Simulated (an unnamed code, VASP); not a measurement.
# KBr in VASP and in the unnamed code

```
Br K
1.0
     0.00000    3.30000    3.30000
     3.30000    0.00000    3.30000
     3.30000    3.30000    0.00000
Br K
1 1
Direct
  0.50000 0.50000 0.50000
  0.00000 0.00000 0.00000
```

Alike in both runs: task relaxation of cell and atoms; functional BLYP; dispersion D3(BJ); k mesh 7 × 7 × 7; occupations fermi-dirac, width 0.05 eV; no spin polarisation.

|  | VASP | unnamed code |
| --- | --- | --- |
| version | VASP 6.6.1 | unnamed code |
| potentials or method | VASP PAW PBE potentials, release 64 (Br, K_sv) | unnamed-code PAW |
| plane-wave cutoff (eV) | 600 | 420 |
| valence electrons in the cell | 16 | 16 |

VASP gave:

* relaxed volume (Å³/atom): 34.55
* relaxed length of the cell vector where the two differ most in proportion (Å): 4.606

Q: Estimate the unnamed code's values.

A: Relaxed volume (Å³/atom): 34.21; relaxed length of the cell vector where the two differ most in proportion (Å): 4.591.

VASP's potentials were made for PBE, not for BLYP.

Noted on the unnamed code's run: odd divisions of the mesh miss points on the zone boundary, where band edges often lie, so the gap on the mesh can be too wide; the plane-wave basis is chosen anew once the cell has moved, so the energies of steps on either side of that aren't comparable.

Cost of the runs:

|  | VASP | unnamed code |
| --- | --- | --- |
| wall time | not given | 0.89 s |
| run on | 1 core | 2 threads |
| processor | Intel Xeon Platinum 8488C (Sapphire Rapids) | AMD EPYC 9R45 (Zen 5) |
| launch command | `mpirun -np 1 vasp_std > vasp.out` | `dft run input.yaml --threads 2 --pin off --max-ram 5632MiB --backend cpu --events-out ev --progress --plain --runs-dir out` |

Each time is that of a single run on a shared host, so it is rough. The unnamed code's time covers its whole relaxation, of 4 steps. The unnamed code was a development build. These times show the scale of the cost.
